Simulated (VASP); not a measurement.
# Fe (Fd-3m) in VASP: further runs, part 3 of 3

VASP 6.6.1.

### Step 4. Single point, LDA (volume scaled by 0.92)

File INCAR:

```
SYSTEM = Fe
PREC     = Accurate       ! precision mode
ENCUT    = 520            ! plane-wave cutoff, eV
EDIFF    = 1E-6           ! SCF threshold, eV
ISMEAR   = -1             ! smearing method
SIGMA    = 0.1            ! smearing width, eV
LREAL    = .FALSE.        ! projectors in reciprocal space
LASPH    = .TRUE.         ! aspherical terms in the spheres
NELM     = 60             ! most SCF steps
ALGO     = Normal         ! electronic algorithm
ISIF     = 2              ! what is computed and relaxed
LWAVE    = .FALSE.        ! write WAVECAR
LCHARG   = .FALSE.        ! write CHGCAR
NBANDS   = 15             ! bands
```

File KPOINTS:

```
regular mesh
0
G
  13 13 13
  0 0 0
```

File POSCAR:

```
Fe
1.0
    0.0000000000      2.3129021275      2.3129021275
    2.3129021275      0.0000000000      2.3129021275
    2.3129021275      2.3129021275      0.0000000000
Fe
2
Direct
    0.1250000000      0.1250000000      0.1250000000
    0.8750000000      0.8750000000      0.8750000000
```

Potentials or basis: VASP PAW LDA potentials, release 64 (Fe).

The run is started by

```bash
$ cat potpaw_LDA.64/Fe/POTCAR > POTCAR
$ mpirun -np 1 vasp_std > vasp.out
```

OUTCAR:

```text
SYSTEM = Fe
   PREC = Accurate
   ENCUT = 520
   EDIFF = 1E-6
   ISMEAR = -1
   LREAL = .FALSE.
   LASPH = .TRUE.
   NELM = 60
   ISIF = 2

 ion  position               nearest neighbor table
   1  0.125  0.125  0.125-   2 2.00   2 2.00   2 2.00   2 2.00
   2  0.875  0.875  0.875-   1 2.00   1 2.00   1 2.00   1 2.00

  LATTYP: Found a face centered cubic cell.
 ALAT       =     4.6258042550

  Lattice vectors:

 A1 = (   0.0000000000,   2.3129021275,   2.3129021275)
 A2 = (   2.3129021275,   0.0000000000,   2.3129021275)
 A3 = (   2.3129021275,   2.3129021275,   0.0000000000)

Analysis of symmetry for initial positions (statically):
=====================================================================
 Subroutine PRICEL returns:
 Original cell was already a primitive cell.

 Routine SETGRP: Setting up the symmetry group for a
 face centered cubic supercell.

 Subroutine GETGRP returns: Found 48 space group operations
 (whereof 12 operations were pure point group operations)
 out of a pool of 48 trial point group operations.

The static configuration has the point symmetry D_3d.
 The point group associated with its full space group is O_h .

Analysis of symmetry for dynamics (positions and initial velocities):
=====================================================================
 Subroutine PRICEL returns:
 Original cell was already a primitive cell.

 Routine SETGRP: Setting up the symmetry group for a
 face centered cubic supercell.

 Subroutine GETGRP returns: Found 48 space group operations
 (whereof 12 operations were pure point group operations)
 out of a pool of 48 trial point group operations.

The dynamic configuration has the point symmetry D_3d.
 The point group associated with its full space group is O_h .

 Subroutine INISYM returns: Found 48 space group operations
 (whereof 12 operations are pure point group operations),
 and found     1 'primitive' translations

----------------------------------------------------------------------------------------

                                     Primitive cell

  volume of cell :      24.7458

  direct lattice vectors                    reciprocal lattice vectors
     0.000000000  2.312902128  2.312902128    -0.216178624  0.216178624  0.216178624
     2.312902128  0.000000000  2.312902128     0.216178624 -0.216178624  0.216178624
     2.312902128  2.312902128  0.000000000     0.216178624  0.216178624 -0.216178624

  length of vectors
     3.270937557  3.270937557  3.270937557     0.374432361  0.374432361  0.374432361

  position of ions in fractional coordinates (direct lattice)
     0.125000000  0.125000000  0.125000000
     0.875000000  0.875000000  0.875000000

  ion indices of the primitive-cell ions
   primitive index   ion index
                 1           1
                 2           2

----------------------------------------------------------------------------------------

 KPOINTS: regular mesh

Automatic generation of k-mesh.
 Grid dimensions read from file:
 generate k-points for:   13   13   13

 Generating k-lattice:

  Cartesian coordinates                     Fractional coordinates (reciprocal lattice)
    -0.016629125  0.016629125  0.016629125     0.076923077  0.000000000  0.000000000
     0.016629125 -0.016629125  0.016629125     0.000000000  0.076923077  0.000000000
     0.016629125  0.016629125 -0.016629125     0.000000000  0.000000000  0.076923077

  Length of vectors
     0.028802489  0.028802489  0.028802489

  Shift w.r.t. Gamma in fractional coordinates (k-lattice)
     0.000000000  0.000000000  0.000000000

 Subroutine IBZKPT returns following result:
 ===========================================

 Found     84 irreducible k-points:

 Following reciprocal coordinates:
            Coordinates               Weight
  0.000000  0.000000  0.000000      1.000000
  0.076923  0.000000  0.000000      8.000000
  0.153846  0.000000  0.000000      8.000000
  0.230769  0.000000  0.000000      8.000000
  0.307692  0.000000  0.000000      8.000000
  0.384615  0.000000  0.000000      8.000000
[... 16 lines left out ...]
  0.384615  0.153846  0.000000     24.000000
  0.461538  0.153846  0.000000     24.000000
 [... further k-points ...]
   k-points           NKPTS =     84   k-points in BZ     NKDIM =     84   number of bands    NBANDS=     15
   number of dos      NEDOS =    301   number of ions     NIONS =      2
   total plane-waves  NPLWV =  13824
   dimension x,y,z NGX =    24 NGY =   24 NGZ =   24
   dimension x,y,z NGXF=    48 NGYF=   48 NGZF=   48
   ions per type =               2
   NGX,Y,Z   is equivalent  to a cutoff of  12.20, 12.20, 12.20 a.u.
   NGXF,Y,Z  is equivalent  to a cutoff of  24.40, 24.40, 24.40 a.u.
 SYSTEM =  Fe
   PREC   = accura    normal or accurate (medium, high low for compatibility)
   ISTART =      0    job   : 0-new  1-cont  2-samecut
   ICHARG =      2    charge: 1-file 2-atom 10-const
   ISPIN  =      1    spin polarized calculation?
   LNONCOLLINEAR =      F non collinear calculations
   LSORBIT =      F    spin-orbit coupling
   LASPH  =      T    aspherical Exc in radial PAW
   ENCUT  =  520.0 eV  38.22 Ry    6.18 a.u.   6.08  6.08  6.08*2*pi/ulx,y,z
   NELM   =     60;   NELMIN=  2; NELMDL= -5     # of ELM steps
   EDIFF  = 0.1E-05   stopping-criterion for ELM
   LREAL  =      F    real-space projection
   EDIFFG = 0.1E-04   stopping-criterion for IOM
   NSW    =      0    number of steps for IOM
   IBRION =     -1    ionic relax: 0-MD 1-quasi-New 2-CG
   NFREE  =      0    steps in history (QN), initial steepest desc. (CG)
   ISIF   =      2    stress and relaxation
   ISYM   =      2    0-nonsym 1-usesym 2-fastsym
   POTIM  = 0.5000    time-step for ionic-motion
   TEBEG  =    0.0;   TEEND  =   0.0 temperature during run
   PSTRESS=    0.0 pullay stress
   NELECT =      16.0000    total number of electrons
   NUPDOWN=      -1.0000    fix difference up-down
   EMIN   =  10.00;   EMAX   =-10.00  energy-range for DOS
   EFERMI =   0.00;   METHOD = LEGACY
   ISMEAR =    -1;   SIGMA  =   0.10  broadening in eV -4-tet -1-fermi 0-gaus
   EFERMI_NEDOS =   21; number of points for ismear=-14 and -15
   IALGO  =     38    algorithm
   IMIX   =      4    mixing-type and parameters
     AMIX     =   0.40;   BMIX     =  1.00
     AMIX_MAG =   1.60;   BMIX_MAG =  1.00
  volume/ion in A,a.u.               =      12.37        83.50
  Fermi-wavevector in a.u.,A,eV,Ry     =   1.415623  2.675139 27.265914  2.003988
  Thomas-Fermi vector in A             =   2.537042
   LORBIT       =      0    0 simple, 1 ext, 2 COOP (PROOUT), +10 PAW based schemes
   GGA     = CA    functional components
   LHFCALC =     F    Hartree Fock is set to
   AEXX    =    0.0000 exact exchange contribution
   IVDW    =     0    specifies the selected vdW correction
   LEPSILON=     F    determine dielectric tensor
   LRPA    =     F    only Hartree local field effects (RPA)
 non-spin polarized calculation
  energy-cutoff  :      520.00
  volume of cell :       24.75
 maximum number of plane-waves:       680
   NGX = 13   NGY = 13   NGZ = 13

 number of electron      16.0000008 magnetization

 Free energy of the ion-electron system (eV)
  ---------------------------------------------------
  ext. energy  EPLUGINS =         0.00000000
  ---------------------------------------------------
  free energy    TOTEN  =       -16.23750695 eV

  energy without entropy =      -16.16932767  energy(sigma->0) =      -16.20341731

 E-fermi :   4.8474     XC(G=0): -12.6225

 val. band max:        4.8458803016   @ k =   0.2308   0.2308   0.0000
 cond. band min:       4.8549441321   @ k =   0.3846   0.0000   0.0000
 fundamental gap:      0.0090638305
 Fermi energy:         4.8474379401

 k-point     1 :       0.0000    0.0000    0.0000
  band No.  band energies     occupation
      1      -2.5395      2.00000
      2       1.4164      2.00000
      3       1.4164      2.00000
      4       1.9458      2.00000
      5       1.9458      2.00000
      6       1.9458      2.00000
      7       4.3523      1.98595
      8       4.3523      1.98595
      9       4.3523      1.98595
     10       6.4101      0.00000
     11       6.4101      0.00000
     12      20.7376      0.00000
     13      20.7376      0.00000
     14      20.7376      0.00000
     15      21.0855      0.00000
[... 397 lines left out ...]
 k-point    24 :       0.4615    0.1538    0.0000
  band No.  band energies     occupation
      1       0.5815      2.00000
      2       0.8398      2.00000
      3       1.7763      2.00000
      4       2.0671      2.00000
      5       2.0863      2.00000
      6       2.7143      2.00000
      7       3.4491      2.00000
      8       4.9518      0.52074
      9       5.0247      0.29034
     10       5.9740      0.00003
     11       6.4364      0.00000
     12       8.8040      0.00000
     13      14.8594      0.00000
     14      14.9448      0.00000
     15      17.9603      0.00000

 [... further k-points ...]
[... 5 lines left out ...]
  --------------------------------------------------------------------------------------
  -------------------------------------------------------------------------------------
  Total        2.3640032      2.3640032      2.3640032     -0.0000000     -0.0000000     -0.0000000
  in kB      153.0582965    153.0582965    153.0582965     -0.0000000     -0.0000000     -0.0000000
  external PRESSURE =     153.0582965 kB  Pullay stress =       0.0000000 kB

 VOLUME and BASIS-vectors are now :
 -----------------------------------------------------------------------------
  energy-cutoff  :      520.00
  volume of cell :       24.75
      direct lattice vectors                 reciprocal lattice vectors
     0.000000000  2.312902128  2.312902128    -0.216178624  0.216178624  0.216178624
     2.312902128  0.000000000  2.312902128     0.216178624 -0.216178624  0.216178624
     2.312902128  2.312902128  0.000000000     0.216178624  0.216178624 -0.216178624

 POSITION                                       TOTAL-FORCE (eV/Angst)
 -----------------------------------------------------------------------------------
      0.57823      0.57823      0.57823         0.000000     -0.000000     -0.000000
      4.04758      4.04758      4.04758        -0.000000      0.000000      0.000000
 -----------------------------------------------------------------------------------
    total drift:                                0.000000      0.000000      0.000000

  FREE ENERGIE OF THE ION-ELECTRON SYSTEM (eV)
  ---------------------------------------------------
  free  energy   TOTEN  =       -16.2375069518 eV

  energy  without entropy=      -16.1693276748  energy(sigma->0) =      -16.20341731
```

Run time: 7.3 s. Hardware: 1 thread of Intel Xeon 6975P-C (Granite Rapids), shared host; peak memory 0.14 GiB.

Results:

| Item | Value |
| --- | --- |
| Free energy | -16.2375 eV |
| Pressure | 15.3 GPa |
| Band gap on the k mesh | zero (band 8 reaches 5.30 eV, above the bottom of band 9 at 4.33 eV) |

Levels at points of the mesh, in eV from the Fermi level:
```
           k point  band 6  band 7  band 8  band 9  band 10  band 11
(0.00, 0.00, 0.00)   -2.90   -0.50   -0.50   -0.50     1.56     1.56
```

Caveat: the run has no spin polarisation.

### Step 5. Single point, LDA (volume scaled by 0.96)

File INCAR:

```
SYSTEM = Fe
  PREC = Accurate
  ENCUT = 520
  EDIFF = 1E-6
  ISMEAR = -1
  SIGMA = 0.1
  LREAL = .False.
  LASPH = .True.
  NELM = 80
  ALGO = Normal
  ISIF = 2
  LWAVE = .False.
  LCHARG = .False.
  GGA = CA
  NBANDS = 15
```

File KPOINTS:

```
Automatic mesh
0
Gamma
  13 13 13
  0 0 0
```

File POSCAR:

```
Fe
1.0
    0.0000000000      2.3459480511      2.3459480511
    2.3459480511      0.0000000000      2.3459480511
    2.3459480511      2.3459480511      0.0000000000
Fe
2
Direct
    0.1250000000      0.1250000000      0.1250000000
    0.8750000000      0.8750000000      0.8750000000
```

Potentials or basis: VASP PAW LDA potentials, release 64 (Fe).

The run is started by

```bash
$ cat potpaw_LDA.64/Fe/POTCAR > POTCAR
$ mpirun -np 1 vasp_std > vasp.out
```

OUTCAR:

```text
SYSTEM = Fe
   PREC = Accurate
   ENCUT = 520
   EDIFF = 1E-6
   ISMEAR = -1
   LREAL = .False.
   LASPH = .True.
   NELM = 80
   ISIF = 2
   GGA = CA

 ion  position               nearest neighbor table
   1  0.125  0.125  0.125-   2 2.03   2 2.03   2 2.03   2 2.03
   2  0.875  0.875  0.875-   1 2.03   1 2.03   1 2.03   1 2.03

  LATTYP: Found a face centered cubic cell.
 ALAT       =     4.6918961022

  Lattice vectors:

 A1 = (   0.0000000000,   2.3459480511,   2.3459480511)
 A2 = (   2.3459480511,   0.0000000000,   2.3459480511)
 A3 = (   2.3459480511,   2.3459480511,   0.0000000000)

Analysis of symmetry for initial positions (statically):
=====================================================================
 Subroutine PRICEL returns:
 Original cell was already a primitive cell.

 Routine SETGRP: Setting up the symmetry group for a
 face centered cubic supercell.

 Subroutine GETGRP returns: Found 48 space group operations
 (whereof 12 operations were pure point group operations)
 out of a pool of 48 trial point group operations.

The static configuration has the point symmetry D_3d.
 The point group associated with its full space group is O_h .

[... 168 lines left out ...]
 k-point     1 :       0.0000    0.0000    0.0000
  band No.  band energies     occupation
      1      -2.7461      2.00000
      2       1.1909      2.00000
      3       1.1909      2.00000
      4       1.6538      2.00000
      5       1.6538      2.00000
      6       1.6538      2.00000
      7       3.9529      1.98218
      8       3.9529      1.98218
      9       3.9529      1.98218
     10       5.8903      0.00000
     11       5.8903      0.00000
     12      19.8928      0.00000
     13      19.8928      0.00000
     14      19.8928      0.00000
[... 401 lines left out ...]
      2       0.6300      2.00000
      3       1.5188      2.00000
      4       1.7318      2.00000
      5       1.8114      2.00000
      6       2.3792      2.00000
      7       3.0819      2.00000
      8       4.5281      0.52220
      9       4.5856      0.33172
     10       5.4837      0.00005
     11       5.9211      0.00000
     12       8.1894      0.00000
     13      14.0920      0.00000
     14      14.1773      0.00000
     15      17.2127      0.00000

 [... further k-points ...]
[... 5 lines left out ...]
  --------------------------------------------------------------------------------------
  -------------------------------------------------------------------------------------
  Total        0.9113562      0.9113562      0.9113562     -0.0000000      0.0000000     -0.0000000
  in kB       56.5475231     56.5475231     56.5475231     -0.0000000      0.0000000     -0.0000000
  external PRESSURE =      56.5475231 kB  Pullay stress =       0.0000000 kB

 VOLUME and BASIS-vectors are now :
 -----------------------------------------------------------------------------
  energy-cutoff  :      520.00
  volume of cell :       25.82
      direct lattice vectors                 reciprocal lattice vectors
     0.000000000  2.345948051  2.345948051    -0.213133449  0.213133449  0.213133449
     2.345948051  0.000000000  2.345948051     0.213133449 -0.213133449  0.213133449
     2.345948051  2.345948051  0.000000000     0.213133449  0.213133449 -0.213133449

 POSITION                                       TOTAL-FORCE (eV/Angst)
 -----------------------------------------------------------------------------------
      0.58649      0.58649      0.58649         0.000000      0.000000     -0.000000
      4.10541      4.10541      4.10541        -0.000000     -0.000000      0.000000
 -----------------------------------------------------------------------------------
    total drift:                                0.000000     -0.000000     -0.000000

  FREE ENERGIE OF THE ION-ELECTRON SYSTEM (eV)
  ---------------------------------------------------
  free  energy   TOTEN  =       -16.3067622678 eV

  energy  without entropy=      -16.2346808544  energy(sigma->0) =      -16.27072156
```

OSZICAR:

```text
N       E                     dE             d eps       ncg     rms          rms(c)
DAV:   1     0.848716402052E+02    0.84872E+02   -0.70919E+03  2520   0.138E+03
DAV:   2    -0.153672510219E+02   -0.10024E+03   -0.87076E+02  2534   0.247E+02
DAV:   3    -0.178363571931E+02   -0.24691E+01   -0.23589E+01  3010   0.576E+01
DAV:   4    -0.178560769236E+02   -0.19720E-01   -0.19716E-01  2884   0.445E+00
DAV:   5    -0.178564306246E+02   -0.35370E-03   -0.35370E-03  3031   0.594E-01    0.128E+01
DAV:   6    -0.165622592574E+02    0.12942E+01   -0.76222E+00  2961   0.575E+01    0.239E+00
DAV:   7    -0.163442206149E+02    0.21804E+00   -0.80080E-01  3115   0.183E+01    0.161E+00
DAV:   8    -0.163089126207E+02    0.35308E-01   -0.12659E-02  3506   0.184E+00    0.363E-01
DAV:   9    -0.163067377053E+02    0.21749E-02   -0.11318E-03  2877   0.293E-01    0.286E-02
DAV:  10    -0.163067580357E+02   -0.20330E-04   -0.25498E-05  2826   0.736E-02    0.127E-02
DAV:  11    -0.163067623460E+02   -0.43103E-05   -0.19045E-06  2548   0.143E-02    0.103E-03
DAV:  12    -0.163067622678E+02    0.78202E-07   -0.12140E-07  1372   0.493E-03
   1 F= -.16306762E+02 E0= -.16270722E+02  d E =-.720814E-01
```

It took 15 s on 1 thread of Intel Xeon 6975P-C (Granite Rapids), shared host; peak memory 0.15 GiB.

What came out:

```
Free energy            : -16.3068 eV
Pressure               : 5.7 GPa
Band gap on the k mesh : zero (band 8 reaches 4.85 eV, above the bottom of band 9 at 3.93 eV)
```

Caveat: the run has no spin polarisation. Spin polarisation is off, so any magnetic state and its effect on volume and gap are missing.

### Step 6. Summary

```csv
cell,k mesh,gap on the mesh (eV),pressure (GPa)
"a = 3.363 Å, angles 60.0°, 2 atoms",11 × 11 × 11,none,-2.1
"a = 3.223 Å, angles 60.0°, 2 atoms",13 × 13 × 13,none,27.2
"a = 3.271 Å, angles 60.0°, 2 atoms",13 × 13 × 13,none,15.3
"a = 3.318 Å, angles 60.0°, 2 atoms",13 × 13 × 13,none,5.7
```

Alike in all rows: task single point; level LDA; potentials or basis VASP PAW LDA potentials, release 64 (Fe); no spin polarisation; cutoff (eV) 520; smearing fermi-dirac 0.1 eV.

Caveats: the run has no spin polarisation.

Absolute energies hang on the potentials; compare differences alone.
